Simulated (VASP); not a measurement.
Wanted: the native input for a VASP 6.6.1 run.

```yaml
Task: electric field gradients
Functional: LDA
Potentials_or_basis: VASP PAW LDA potentials, release 64 (Re)
Cutoff: 520 eV
k_mesh: 14 × 14 × 14
Occupations: fermi-dirac, width 0.03 eV
Spin: no spin polarisation
Dipole_correction: no
Further_INCAR_settings: ALGO = Normal; EDIFF = 1e-08; NBANDS = 10
```

The structure of Re lies in POSCAR:

```
Re
1.0
    0.0000000000      1.9750000000      1.9157500000
    1.9750000000      0.0000000000      1.9157500000
    1.9750000000      1.9750000000      0.0000000000
Re
1
Direct
    0.0000000000      0.0000000000      0.0000000000
```

This cell differs from its parent crystal: zz strain of -3 %.

One way to write it, as run:

INCAR

```
SYSTEM = Re
  PREC = Accurate
  ENCUT = 520
  EDIFF = 1E-8
  ISMEAR = -1
  SIGMA = 0.03
  LREAL = .False.
  LASPH = .True.
  NELM = 120
  ALGO = Normal
  ISIF = 2
  LWAVE = .False.
  LCHARG = .False.
  GGA = CA
  LEFG = .True.
  NBANDS = 10
  GGA_COMPAT = .False.
```

KPOINTS

```
regular mesh
0
Gamma
  14 14 14
  0 0 0
```

Potentials or basis: VASP PAW LDA potentials, release 64 (Re).

The run is started by

```console
$ cat potpaw_LDA.64/Re/POTCAR > POTCAR
$ mpirun -np 1 vasp_std > vasp.out
```

Results of the run:

| Item | Value |
| --- | --- |
| Pressure | -13.1 GPa |
| Band gap on the k mesh | zero (an odd number of electrons rules out a gap without spin polarisation) |
| Largest electric field gradient by atom | Re +18.9 V/Å² |

Caveat: the cell differs from its parent crystal (zz strain of -3 %); the stress differs along the axes, from -15 to -9 GPa; without QUAD_EFG the Cq values of the log hold for a quadrupole moment of 1 mb, not for the nuclei; spin-orbit coupling is left out, which moves the levels of the heavy elements.

Wall time 30 s on 1 thread of Intel(R) Xeon(R) Processor (Emerald Rapids), on a shared host, peak memory 0.16 GiB.
